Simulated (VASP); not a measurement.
Set up this calculation in VASP 6.6.1, as the native input.

* Task: single point
* Functional: PBE
* Potentials or basis: VASP PAW PBE potentials, release 64 (Ni, O)
* Cutoff: 520 eV
* k mesh: 19 × 19 × 19
* Occupations: fermi-dirac, width 0.0612256 eV
* Spin: no spin polarisation
* Dipole correction: no
* Further INCAR settings: ALGO = Normal; EDIFF = 1e-06; NBANDS = 20

The structure of Ni2O (antifluorite type) lies in POSCAR:

```
Ni2O
1.0
    0.0000000000      2.4934879508      2.4934879508
    2.4934879508      0.0000000000      2.4934879508
    2.4934879508      2.4934879508      0.0000000000
Ni O
2 1
Direct
    0.2500000000      0.2500000000      0.2500000000
    0.7500000000      0.7500000000      0.7500000000
    0.0000000000      0.0000000000      0.0000000000
```

These files were run (other wordings do the same):

INCAR

```
PREC = Accurate
ENCUT = 520
EDIFF = 1E-6
ISMEAR = -1
SIGMA = 0.06122561905347299
LREAL = F
LASPH = T
NELM = 100
ALGO = Normal
ISIF = 2
LWAVE = F
LCHARG = F
GGA = PE
NBANDS = 20
```

KPOINTS

```
Automatic mesh
0
Gamma
  19 19 19
```

Potentials or basis: VASP PAW PBE potentials, release 64 (Ni, O).

Launch:

```bash
$ cat potpaw_PBE.64/Ni/POTCAR potpaw_PBE.64/O/POTCAR > POTCAR
$ mpirun -np 1 vasp_std > vasp.out
```

It gave:

```yaml
Pressure: 3.1 GPa
Band_gap_on_the_k_mesh: zero (bands 13 and 14 overlap by 0.39 eV)
```

Caveat: the cell stands under pressure; the run has no spin polarisation.

It took 4.2 min on 1 thread of Intel Xeon 8259CL (shared host), peak memory 0.26 GiB.
